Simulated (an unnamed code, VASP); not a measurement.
**Cu: VASP beside the unnamed code**

POSCAR

```
Cu
1.0
    2.4553091989      0.0000000000      0.0000000000
   -1.2276545995      2.1263601404      0.0000000000
    0.0000000000      0.0000000000     25.1240418793
Cu
5
Direct
    0.0000000000      0.0000000000      0.2786175900
    0.6666666667      0.3333333333      0.3614574759
    0.3333333333      0.6666666667      0.4442289183
    1.0000000000      1.0000000000      0.5269546512
    0.6666666667      0.3333333333      0.6097809800
```

The input INCAR.step1:

```
PREC = Accurate ; ENCUT = 580
ISMEAR = 1 ; SIGMA = 0.1
LREAL = False ; LASPH = True
NELM = 120 ; LDIPOL = True
IDIPOL = 3 ; DIPOL = 0.5 0.5 0.444
NBANDS = 36 ; GGA = PE
ALGO = Normal ; EDIFF = 1E-5
LWAVE = True ; LCHARG = False
GGA_COMPAT = False ; NELMDL = -8
```

INCAR.step2

```
PREC = Accurate ; ENCUT = 580
EDIFF = 1E-6 ; ISMEAR = 1
SIGMA = 0.1 ; LREAL = False
LASPH = True ; NELM = 120
ALGO = Normal ; ISIF = 2
LWAVE = False ; LCHARG = False
LDIPOL = True ; IDIPOL = 3
DIPOL = 0.5 0.5 0.444 ; METAGGA = R2SCAN
LMIXTAU = True ; LUSE_VDW = True
IVDW_NL = 2 ; BPARAM = 11.95
CPARAM = 0.0093 ; NBANDS = 36
ISTART = 1 ; GGA_COMPAT = False
```

Contents of KPOINTS:

```
Automatic mesh
0
Gamma
  18 18 1
```

Input for the unnamed code:

```yaml
crystal:
  lattice:
    - [2.4553091989, 0.0, 0.0]
    - [-1.2276545995, 2.1263601404, 0.0]
    - [0.0, 0.0, 25.1240418793]
  atoms:
    - { symbol: Cu, position: [0.0, 0.0, 0.27861759] }
    - { symbol: Cu, position: [0.6666666667, 0.3333333333, 0.3614574759] }
    - { symbol: Cu, position: [0.3333333333, 0.6666666667, 0.4442289183] }
    - { symbol: Cu, position: [1.0, 1.0, 0.5269546512] }
    - { symbol: Cu, position: [0.6666666667, 0.3333333333, 0.60978098] }
basis:
  ecutwfc: 500
kpoints:
  mp_grid: { grid: [18, 18, 1] }
hamiltonian:
  xc: r2scan
  dispersion: rvv10
scf:
  occupations: { method: methfessel_paxton, width: 0.1 }
  n_extra_bands: 7
  max_iter: 160
output:
  forces: true
  eigenvalues: true
  write_density: true
  write_potential: true
  elf: true
  volumetric_format: npy
efield:
  axis: 3
  dipole_correction: true
```

Alike in both runs: task single point; functional r2SCAN; dispersion rVV10; k mesh 18 × 18 × 1; occupations methfessel-paxton of order 1, width 0.1 eV; no spin polarisation.

|  | VASP | unnamed code |
| --- | --- | --- |
| version | VASP 6.6.1 | unnamed code |
| potentials or method | VASP PAW PBE potentials, release 64 (Cu) | scalar-relativistic, plane waves, PAW |
| plane-wave cutoff (eV) | 580 | 500 |
| valence electrons in the cell | 55 | 95 |

```tsv
	VASP	unnamed code	unnamed code less VASP
gap on the k mesh at the Fermi level (eV)	none	none	-
rms of the force components (eV/Å)	0.026	0.011	-0.0150
```

VASP's potentials were made for PBE, not for r2SCAN. Atom by atom the forces differ by 0.016 eV/Å (rms over components). A gap of «none» marks a metal or a gap that the smearing closes. VASP's potentials hold 55 valence electrons a cell and the unnamed code's 95, so a difference there can come from the potentials and not from the codes. The unnamed code's warnings: xc potential rough in thin density.

How long it took:

- unnamed code: 21 s of wall time on 2 threads of an AMD EPYC 9R45 (Zen 5), started by `dft run input.yaml --threads 2 --pin off --max-ram 5120MiB --backend cpu --events-out ev --progress --plain --runs-dir out`.

Each run was timed once on a shared host, so it is rough. A run may also have computed things that aren't shown. The unnamed code was a development build.
